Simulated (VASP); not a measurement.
# Ca (Fm-3m) in VASP: further runs

Runs on Ca. Level: LDA. Tasks: single point, relaxation of cell and atoms.

Everything below comes from runs of VASP 6.6.1. Logs are shortened: lines on timing, memory, paths and dates and some standing lists are left out, and cuts for length are marked.

## 1. The cell of the first run

Symmetry: Fm-3m, No. 225, cubic system. Conventional cell: a = 5.344 Å, b = 5.344 Å, c = 5.344 Å, α = 90.00°, β = 90.00°, γ = 90.00°. Within 5.0 Å of Ca (site symmetry m-3m) lie 12 Ca at 3.78 Å.

## 2. Single point, LDA

INCAR

```
ALGO = Normal
EDIFF = 1E-6
ENCUT = 520
GGA = CA
ISIF = 2
ISMEAR = -1
LASPH = True
LCHARG = False
LREAL = False
LWAVE = False
NBANDS = 11
NELM = 60
PREC = Accurate
SIGMA = 0.05
```

KPOINTS

```
k-points
0
Gamma
  7 7 7
```

POSCAR

```
Ca
1.0
    0.0000000000      2.6721746698      2.6721746698
    2.6721746698      0.0000000000      2.6721746698
    2.6721746698      2.6721746698      0.0000000000
Ca
1
Direct
    0.0000000000      0.0000000000      0.0000000000
```

Potentials or basis: VASP PAW LDA potentials, release 64 (Ca_sv).

Started as:

```bash
$ cat potpaw_LDA.64/Ca_sv/POTCAR > POTCAR
$ mpirun -np 1 vasp_std > vasp.out
```

OUTCAR:

```text
EDIFF = 1E-6
   ENCUT = 520
   GGA = CA
   ISIF = 2
   ISMEAR = -1
   LASPH = True
   LREAL = False
   NELM = 60
   PREC = Accurate

 ion  position               nearest neighbor table
   1  0.000  0.000  0.000-

  LATTYP: Found a face centered cubic cell.
 ALAT       =     5.3443493396

  Lattice vectors:

 A1 = (   0.0000000000,   2.6721746698,   2.6721746698)
 A2 = (   2.6721746698,   0.0000000000,   2.6721746698)
 A3 = (   2.6721746698,   2.6721746698,   0.0000000000)

Analysis of symmetry for initial positions (statically):
=====================================================================
 Subroutine PRICEL returns:
 Original cell was already a primitive cell.

 Routine SETGRP: Setting up the symmetry group for a
 face centered cubic supercell.

 Subroutine GETGRP returns: Found 48 space group operations
 (whereof 48 operations were pure point group operations)
 out of a pool of 48 trial point group operations.

The static configuration has the point symmetry O_h .

Analysis of symmetry for dynamics (positions and initial velocities):
=====================================================================
 Subroutine PRICEL returns:
 Original cell was already a primitive cell.

 Routine SETGRP: Setting up the symmetry group for a
 face centered cubic supercell.

 Subroutine GETGRP returns: Found 48 space group operations
 (whereof 48 operations were pure point group operations)
 out of a pool of 48 trial point group operations.

The dynamic configuration has the point symmetry O_h .

 Subroutine INISYM returns: Found 48 space group operations
 (whereof 48 operations are pure point group operations),
 and found     1 'primitive' translations

----------------------------------------------------------------------------------------

                                     Primitive cell

  volume of cell :      38.1614

  direct lattice vectors                    reciprocal lattice vectors
     0.000000000  2.672174670  2.672174670    -0.187113517  0.187113517  0.187113517
     2.672174670  0.000000000  2.672174670     0.187113517 -0.187113517  0.187113517
     2.672174670  2.672174670  0.000000000     0.187113517  0.187113517 -0.187113517

  length of vectors
     3.779025659  3.779025659  3.779025659     0.324090118  0.324090118  0.324090118

  position of ions in fractional coordinates (direct lattice)
     0.000000000  0.000000000  0.000000000
[... 74 lines left out ...]
   NSW    =      0    number of steps for IOM
   IBRION =     -1    ionic relax: 0-MD 1-quasi-New 2-CG
   NFREE  =      0    steps in history (QN), initial steepest desc. (CG)
   ISIF   =      2    stress and relaxation
   ISYM   =      2    0-nonsym 1-usesym 2-fastsym
   POTIM  = 0.5000    time-step for ionic-motion
   TEBEG  =    0.0;   TEEND  =   0.0 temperature during run
   PSTRESS=    0.0 pullay stress
   NELECT =      10.0000    total number of electrons
   NUPDOWN=      -1.0000    fix difference up-down
   EMIN   =  10.00;   EMAX   =-10.00  energy-range for DOS
   EFERMI =   0.00;   METHOD = LEGACY
   ISMEAR =    -1;   SIGMA  =   0.05  broadening in eV -4-tet -1-fermi 0-gaus
   EFERMI_NEDOS =   21; number of points for ismear=-14 and -15
   IALGO  =     38    algorithm
   IMIX   =      4    mixing-type and parameters
     AMIX     =   0.40;   BMIX     =  1.00
     AMIX_MAG =   1.60;   BMIX_MAG =  1.00
  volume/ion in A,a.u.               =      38.16       257.53
  Fermi-wavevector in a.u.,A,eV,Ry     =   1.047611  1.979697 14.932238  1.097489
  Thomas-Fermi vector in A             =   2.182498
   LORBIT       =      0    0 simple, 1 ext, 2 COOP (PROOUT), +10 PAW based schemes
   GGA     = CA    functional components
   LHFCALC =     F    Hartree Fock is set to
   AEXX    =    0.0000 exact exchange contribution
   IVDW    =     0    specifies the selected vdW correction
   LEPSILON=     F    determine dielectric tensor
   LRPA    =     F    only Hartree local field effects (RPA)
 non-spin polarized calculation
  energy-cutoff  :      520.00
  volume of cell :       38.16
 maximum number of plane-waves:      1040
   NGX = 13   NGY = 13   NGZ = 13

 number of electron      10.0000003 magnetization

 Free energy of the ion-electron system (eV)
  ---------------------------------------------------
  ext. energy  EPLUGINS =         0.00000000
  ---------------------------------------------------
  free energy    TOTEN  =        -2.21344493 eV

  energy without entropy =       -2.20016827  energy(sigma->0) =       -2.20680660

 E-fermi :   2.2270     XC(G=0):  -8.2965

 val. band max:        2.0341399846   @ k =  -0.4286   0.2857   0.0000
 cond. band min:       2.2314309420   @ k =  -0.4286   0.1429   0.0000
 fundamental gap:      0.1972909574
 Fermi energy:         2.2269881983

 k-point     1 :       0.0000    0.0000    0.0000
  band No.  band energies     occupation
      1     -39.1502      2.00000
      2     -20.3408      2.00000
      3     -20.3408      2.00000
      4     -20.3408      2.00000
      5      -2.0029      2.00000
      6       4.5318      0.00000
      7       4.5318      0.00000
      8       4.5318      0.00000
      9       5.7327      0.00000
     10       5.7327      0.00000
     11      11.8401      0.00000
[... 253 lines left out ...]
 k-point    20 :      -0.2857    0.4286    0.1429
  band No.  band energies     occupation
      1     -39.1198      2.00000
      2     -20.4846      2.00000
      3     -20.4720      2.00000
      4     -20.4077      2.00000
      5       2.2473      0.79995
      6       2.7061      0.00014
      7       2.9955      0.00000
      8       5.0986      0.00000
      9       6.4949      0.00000
     10       7.2492      0.00000
     11       7.9360      0.00000

------------------------ aborting loop because EDIFF is reached ----------------------------------------

  FORCE on cell =-STRESS in cart. coord.  units (eV):
  Direction    XX          YY          ZZ          XY          YZ          ZX
  --------------------------------------------------------------------------------------
  -------------------------------------------------------------------------------------
  Total       -0.0057752     -0.0057752     -0.0057752      0.0000000      0.0000000      0.0000000
  in kB       -0.2424682     -0.2424682     -0.2424682      0.0000000      0.0000000      0.0000000
  external PRESSURE =      -0.2424682 kB  Pullay stress =       0.0000000 kB

 VOLUME and BASIS-vectors are now :
 -----------------------------------------------------------------------------
  energy-cutoff  :      520.00
  volume of cell :       38.16
      direct lattice vectors                 reciprocal lattice vectors
     0.000000000  2.672174670  2.672174670    -0.187113517  0.187113517  0.187113517
     2.672174670  0.000000000  2.672174670     0.187113517 -0.187113517  0.187113517
     2.672174670  2.672174670  0.000000000     0.187113517  0.187113517 -0.187113517

 POSITION                                       TOTAL-FORCE (eV/Angst)
 -----------------------------------------------------------------------------------
      0.00000      0.00000      0.00000        -0.000000     -0.000000     -0.000000
 -----------------------------------------------------------------------------------
    total drift:                               -0.000000     -0.000000     -0.000000

  FREE ENERGIE OF THE ION-ELECTRON SYSTEM (eV)
  ---------------------------------------------------
  free  energy   TOTEN  =        -2.2134449338 eV

  energy  without entropy=       -2.2001682668  energy(sigma->0) =       -2.20680660
```

stdout:

```text
POSCAR found type information on POSCAR Ca
 POSCAR found :  1 types and       1 ions
 scaLAPACK will be used
 LDA part: xc-table for (Slater(with rela. corr.)+CA(PZ))
 , standard interpolation
 POSCAR, INCAR and KPOINTS ok, starting setup
 FFT: planning ... GRIDC
 FFT: planning ... GRID_SOFT
 FFT: planning ... GRID
 WAVECAR not read
 entering main loop
```

Wall time 14 s (1 thread of Oxide Virtual Turin-like, shared host); peak memory 0.11 GiB.

What came out:

```
Free energy            : -2.2134 eV
Pressure               : 0.0 GPa
Band gap on the k mesh : zero (bands 5 and 6 overlap by 0.02 eV)
```

Levels at points of the mesh, in eV from the Fermi level:
```csv
k point,band 2,band 3,band 4,band 5,band 6,band 7,band 8,band 9
"(0.00, 0.00, 0.00)",-22.57,-22.57,-22.57,-4.23,2.30,2.30,2.30,3.51
```

## 3. Relaxation of cell and atoms, LDA

This run uses another cell than the first one, of 43.63 Å³/atom.

INCAR

```
SYSTEM = Ca
  PREC = Accurate
  ENCUT = 600
  EDIFF = 1E-7
  ISMEAR = -1
  SIGMA = 0.05
  LREAL = .False.
  LASPH = .True.
  NELM = 60
  ALGO = Normal
  ISIF = 3
  LWAVE = .False.
  LCHARG = .False.
  IBRION = 2
  NSW = 80
  EDIFFG = -0.02
```

KPOINTS

```
Automatic mesh
0
Gamma
  7 7 7
  0 0 0
```

POSCAR

```
Ca
1.0
    0.0000000000      2.7942000000      2.7942000000
    2.7942000000      0.0000000000      2.7942000000
    2.7942000000      2.7942000000      0.0000000000
Ca
1
Direct
    0.0000000000      0.0000000000      0.0000000000
```

Potentials or basis: VASP PAW LDA potentials, release 64 (Ca_sv).

Started as:

```bash
$ cat potpaw_LDA.64/Ca_sv/POTCAR > POTCAR
$ mpirun -np 1 vasp_std > vasp.out
```

OUTCAR:

```text
SYSTEM = Ca
   PREC = Accurate
   ENCUT = 600
   EDIFF = 1E-7
   ISMEAR = -1
   LREAL = .False.
   LASPH = .True.
   NELM = 60
   ISIF = 3
   IBRION = 2
   NSW = 80
   EDIFFG = -0.02

 ion  position               nearest neighbor table
   1  0.000  0.000  0.000-

  LATTYP: Found a face centered cubic cell.
 ALAT       =     5.5884000000

  Lattice vectors:

 A1 = (   0.0000000000,   2.7942000000,   2.7942000000)
 A2 = (   2.7942000000,   0.0000000000,   2.7942000000)
 A3 = (   2.7942000000,   2.7942000000,   0.0000000000)

Analysis of symmetry for initial positions (statically):
=====================================================================
 Subroutine PRICEL returns:
 Original cell was already a primitive cell.

 Routine SETGRP: Setting up the symmetry group for a
 face centered cubic supercell.
[... 168 lines left out ...]
  Total       -0.5634354     -0.5634354     -0.5634354      0.0000000      0.0000000      0.0000000
  in kB      -20.6896081    -20.6896081    -20.6896081      0.0000000      0.0000000      0.0000000
  external PRESSURE =     -20.6896081 kB  Pullay stress =       0.0000000 kB
[... 94 lines left out ...]
--------------------------------------- Ionic step        4  -------------------------------------------

 number of electron      10.0000000 magnetization

 Free energy of the ion-electron system (eV)
  ---------------------------------------------------
  ext. energy  EPLUGINS =         0.00000000
  ---------------------------------------------------
  free energy    TOTEN  =        -2.21381754 eV

  energy without entropy =       -2.20054377  energy(sigma->0) =       -2.20718065

 E-fermi :   2.2242     XC(G=0):  -8.2944

 val. band max:        2.0314817327   @ k =  -0.4286   0.2857   0.0000
 cond. band min:       2.2283185938   @ k =  -0.4286   0.1429   0.0000
 fundamental gap:      0.1968368611
 Fermi energy:         2.2242090955

 k-point     1 :       0.0000    0.0000    0.0000
  band No.  band energies     occupation
      1     -39.1542      2.00000
      2     -20.3453      2.00000
      3     -20.3453      2.00000
      4     -20.3453      2.00000
      5      -2.0045      2.00000
      6       4.5283      0.00000
      7       4.5283      0.00000
      8       4.5283      0.00000
      9       5.7283      0.00000
[... 254 lines left out ...]
  FREE ENERGIE OF THE ION-ELECTRON SYSTEM (eV)
  ---------------------------------------------------
  free  energy   TOTEN  =        -2.2138175361 eV

  energy  without entropy=       -2.2005437692  energy(sigma->0) =       -2.20718065

 reached required accuracy - stopping structural energy minimisation
```

OSZICAR:

```text
N       E                     dE             d eps       ncg     rms          rms(c)
DAV:   1     0.707435601229E+02    0.70744E+02   -0.53623E+03   360   0.111E+03
DAV:   2    -0.600443378381E+00   -0.71344E+02   -0.70866E+02   376   0.240E+02
DAV:   3    -0.214280380766E+01   -0.15424E+01   -0.15275E+01   562   0.378E+01
[... 38 lines left out ...]
DAV:   5    -0.221381741633E+01   -0.47496E-04   -0.10313E-04   541   0.536E-02    0.888E-03
DAV:   6    -0.221381764377E+01   -0.22745E-06   -0.29332E-06   607   0.142E-02    0.220E-03
DAV:   7    -0.221381732910E+01    0.31468E-06   -0.13946E-06   538   0.818E-03    0.353E-03
DAV:   8    -0.221381753999E+01   -0.21089E-06   -0.43047E-07   547   0.669E-03    0.735E-04
DAV:   9    -0.221381753613E+01    0.38594E-08   -0.49818E-09   183   0.893E-04
   4 F= -.22138175E+01 E0= -.22071807E+01  d E =-.383430E-01
```

CONTCAR:

```text
Ca
   1.00000000000000
     0.0000000000000000    2.6727241727086590    2.6727241727086590
     2.6727241727086590   -0.0000000000000000    2.6727241727086590
     2.6727241727086590    2.6727241727086590   -0.0000000000000000
  Ca
     1
Direct
     1.0000000000000000    0.0000000000000000    0.0000000000000000

  0.00000000E+00  0.00000000E+00  0.00000000E+00
```

Wall time 55 s (1 thread of Oxide Virtual Turin-like, shared host); peak memory 0.14 GiB.

Results:

* Free energy: -2.2138 eV
* Relaxed volume: 38.18 Å³/atom
* Relaxed cell: a = 3.780 Å, b = 3.780 Å, c = 3.780 Å, α = 60.00°, β = 60.00°, γ = 60.00°
* Space group after relaxing (to 0.1 Å): Fm-3m (No. 225)
* Energy gained by relaxing: 38.3 meV/atom
* Ionic steps: 4
* Pressure after relaxing: 0.0 GPa
* Band gap on the k mesh: zero (bands 5 and 6 overlap by 0.02 eV)

The path:
| step | energy change (eV) | largest force (eV/Å) | pressure (GPa) | volume (Å³) |
| --- | --- | --- | --- | --- |
| 1 | 0.0000 | 0.0000 | -2.07 | 43.63 |
| 2 | -0.0327 | 0.0000 | -0.89 | 40.17 |
| 3 | -0.0383 | 0.0000 | -0.10 | 38.39 |
| 4 | -0.0383 | 0.0000 | 0.00 | 38.18 |

Final structure:
```
Ca
1.0
     0.00000    2.67272    2.67272
     2.67272    0.00000    2.67272
     2.67272    2.67272    0.00000
Ca
1
Direct
  0.00000 0.00000 0.00000
```

LDA usually gives volumes a few per cent too small. Zero-point motion and thermal expansion aren't in these numbers.

The gap in the log of VASP goes by the Fermi energy; the results here count the filled bands.